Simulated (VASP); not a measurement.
A run of VASP 6.6.1 is set up as follows.

INCAR

```
ALGO     = Normal         # electronic algorithm
EDIFF    = 1E-6           # SCF threshold, eV
ENCUT    = 400            # plane-wave cutoff, eV
GGA      = PE             # functional
GGA_COMPAT= False        
ISIF     = 2              # what is computed and relaxed
ISMEAR   = 0              # smearing method
LASPH    = True           # aspherical terms in the spheres
LCHARG   = False          # write CHGCAR
LREAL    = False          # projectors in reciprocal space
LWAVE    = False          # write WAVECAR
NBANDS   = 12             # bands
NELM     = 120            # most SCF steps
PREC     = Accurate       # precision mode
SIGMA    = 0.1            # smearing width, eV
```

File KPOINTS:

```
k-points
0
Gamma
  4 4 4
```

The input POSCAR:

```
Y
1.0
    0.0000000000      5.6757650000      5.6757650000
    5.6757650000      0.0000000000      5.6757650000
    5.6757650000      5.6757650000      0.0000000000
Y
1
Direct
    0.0000000000      0.0000000000      0.0000000000
```

Potentials or basis: VASP PAW PBE potentials, release 64 (Y_sv).

Launch:

```sh
$ cat potpaw_PBE.64/Y_sv/POTCAR > POTCAR
$ mpirun -np 1 vasp_std > vasp.out
```

**Question.** Predict the band gap on the k mesh.

**Answer.** Zero (an odd number of electrons rules out a gap without spin polarisation).

**Question.** What does it give for the pressure?

**Answer.** 0.0 GPa.

Time and hardware: the PBE single point behind this took 93 s (wall time) on one MPI rank of Intel Xeon 6975P-C (Granite Rapids). The host was shared with other jobs.
